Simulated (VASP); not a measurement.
A run of VASP 6.6.1 is set up as follows.

INCAR

```
PREC     = Accurate       # precision mode
ENCUT    = 400            # plane-wave cutoff, eV
EDIFF    = 1E-6           # SCF threshold, eV
ISMEAR   = 0              # smearing method
SIGMA    = 0.02           # smearing width, eV
LREAL    = F              # projectors in reciprocal space
LASPH    = T              # aspherical terms in the spheres
NELM     = 120            # most SCF steps
ALGO     = Normal         # electronic algorithm
ISIF     = 2              # what is computed and relaxed
LWAVE    = F              # write WAVECAR
LCHARG   = T              # write CHGCAR
LDIPOL   = T            
IDIPOL   = 3            
DIPOL    = 0.5 0.5 0.500
GGA      = PE             # functional
IVDW     = 12             # dispersion correction
LELF     = T              # ELF
LVHAR    = T            
LVACPOTAV= T            
NBANDS   = 20             # bands
ISYM     = 0            
GGA_COMPAT= F            
NELMDL   = -8
```

KPOINTS

```
Automatic mesh
0
Gamma
  9 9 1
```

POSCAR

```
WSe2
1.0
    3.2420000000      0.0000000000      0.0000000000
   -1.6210000000      2.8076543591      0.0000000000
    0.0000000000      0.0000000000     32.7373831004
Se W
2 1
Direct
    0.3333333333      0.6666666667      0.4503167374
    0.3333333333      0.6666666667      0.5496832626
    0.6666666667      0.3333333333      0.5000000000
```

Potentials or basis: VASP PAW PBE potentials, release 64 (Se, W_sv).

Launch:

```bash
$ cat potpaw_PBE.64/Se/POTCAR potpaw_PBE.64/W_sv/POTCAR > POTCAR
$ mpirun -np 1 vasp_std > vasp.out
```

(1) What does it give for the largest force?

(2) Predict the band gap on the k mesh.

(3) What does it give for the dispersion energy per atom?

Results:

(1) 1.506 eV/Å.

(2) 1.68 eV.

(3) -0.351 eV.

Caveat: spin-orbit coupling is left out, which moves the levels of the heavy elements.

Timing: the PBE+D3(BJ) single point behind this (3 atoms in its input) needed 3.8 min (wall time) on one MPI rank of Intel Xeon 8481C. The host was shared with other jobs.
